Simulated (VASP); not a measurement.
Here is a VASP 6.6.1 calculation.

The input INCAR:

```
  PREC = Accurate
  ENCUT = 600
  EDIFF = 1E-6
  ISMEAR = 0
  SIGMA = 0.1
  LREAL = False
  LASPH = True
  NELM = 120
  ALGO = Normal
  ISIF = 2
  LWAVE = False
  LCHARG = True
  GGA = PE
  LELF = True
  LVHAR = True
  NBANDS = 15
  GGA_COMPAT = False
```

The input KPOINTS:

```
regular mesh
0
Gamma
  4 4 4
```

POSCAR

```
CsRe
1.0
    0.0000000000      3.4223023900      3.4223023900
    3.4223023900      0.0000000000      3.4223023900
    3.4223023900      3.4223023900      0.0000000000
Cs Re
1 1
Direct
    0.2500000000      0.2500000000      0.2500000000
    0.5000000000      0.5000000000      0.5000000000
```

Potentials or basis: VASP PAW PBE potentials, release 64 (Cs_sv, Re).

Launch:

```console
$ cat potpaw_PBE.64/Cs_sv/POTCAR potpaw_PBE.64/Re/POTCAR > POTCAR
$ mpirun -np 1 vasp_std > vasp.out
```

(1) What does it give for the band gap on the k mesh?

(2) What does it give for the pressure?

Results:

(1) zero (bands 8 and 9 overlap by 0.61 eV).

(2) -0.4 GPa.

Caveat: the k points lie up to 0.40 Å⁻¹ apart, too coarse for converged energies and pressures of a metal; spin-orbit coupling is left out, which moves the levels of the heavy elements.

The PBE single point behind this (2 atoms in its input) took 22 s (wall time) on one MPI rank of Intel Xeon 8481C. The host was shared with other jobs.
